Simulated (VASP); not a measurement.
A run of VASP 6.6.1 is set up as follows.

Contents of INCAR:

```
SYSTEM = MoSeS
PREC = Accurate
ENCUT = 400
EDIFF = 1E-6
ISMEAR = 0
SIGMA = 0.04
LREAL = .FALSE.
LASPH = .TRUE.
NELM = 120
ALGO = Normal
ISIF = 2
LWAVE = .FALSE.
LCHARG = .TRUE.
LDIPOL = .TRUE.
IDIPOL = 3
DIPOL = 0.5 0.5 0.633
GGA = PS
LELF = .TRUE.
LVHAR = .TRUE.
LVACPOTAV = .TRUE.
NBANDS = 20
GGA_COMPAT = .FALSE.
NELMDL = -8
```

Contents of KPOINTS:

```
Automatic mesh
0
G
  12 12 1
  0 0 0
```

The input POSCAR:

```
MoSeS
1.0
    3.2365699094      0.0000000000      0.0000000000
   -1.6182849547      2.8029517626      0.0000000000
    0.0000000000      0.0000000000     25.1600000000
S Mo Se
1 1 1
Direct
    0.0000000000      0.0000000000      0.5706313876
    0.3333333333      0.6666666667      0.6307927677
    0.0000000000      0.0000000000      0.6977791620
```

Potentials or basis: VASP PAW PBE potentials, release 64 (S, Mo_sv, Se).

The run is started by

```sh
$ cat potpaw_PBE.64/S/POTCAR potpaw_PBE.64/Mo_sv/POTCAR potpaw_PBE.64/Se/POTCAR > POTCAR
$ mpirun -np 1 vasp_std > vasp.out
```

(1) Predict the band gap on the k mesh.

(2) What does it give for the largest force?

Results:

(1) 1.54 eV (least direct gap 1.59 eV).

(2) 0.045 eV/Å.

Caveat: the PAW data sets were made with another functional, which shifts forces and pressure a little.

Time and hardware: the PBEsol single point behind this (3 atoms in its input) took 3.8 min of wall time on one MPI rank of Intel Xeon 8259CL. The host was shared, so the time is rough.
